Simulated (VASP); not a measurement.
# BP: single point with PBE

System: BP, a slab with vacuum.

```
B P
1.0
     3.03500    0.00000    0.00000
    -1.51750    2.62839    0.00000
     0.00000    0.00000   28.00000
B P
1 1
Direct
  0.33333 0.66667 0.51275
  0.66667 0.33333 0.48725
```

* Program: VASP 6.6.1
* Task: single point
* Functional: PBE
* Potentials or basis: VASP PAW PBE potentials, release 64 (B, P)
* Cutoff: 420 eV
* k mesh: 12 × 12 × 1
* Occupations: gaussian, width 0.02 eV
* Spin: no spin polarisation

- Largest force: 3.207 eV/Å
- Band gap on the k mesh: 0.24 eV (least direct gap 1.02 eV)

Forces in eV/Å, atoms in the order of the input:
```
B    0.000  0.000 -3.207
P    0.000  0.000  3.207
```

Levels at points of the mesh, in eV from the valence-band top:
| k point | band 1 | band 2 | band 3 | band 4 | band 5 | band 6 | band 7 | band 8 |
| --- | --- | --- | --- | --- | --- | --- | --- | --- |
| (0.00, 0.00, 0.00) | -14.20 | -5.29 | 0.00 | 0.00 | 1.02 | 3.83 | 4.11 | 4.46 |
| (0.50, 0.00, 0.00) | -10.67 | -8.40 | -2.47 | -1.94 | 0.24 | 3.62 | 6.20 | 7.78 |

Run time: 2 min on 1 thread of Intel Xeon 8259CL, with other jobs on the host, peak memory 0.26 GiB.

Caveat: semilocal functionals underestimate gaps, and a narrow one can read as zero.
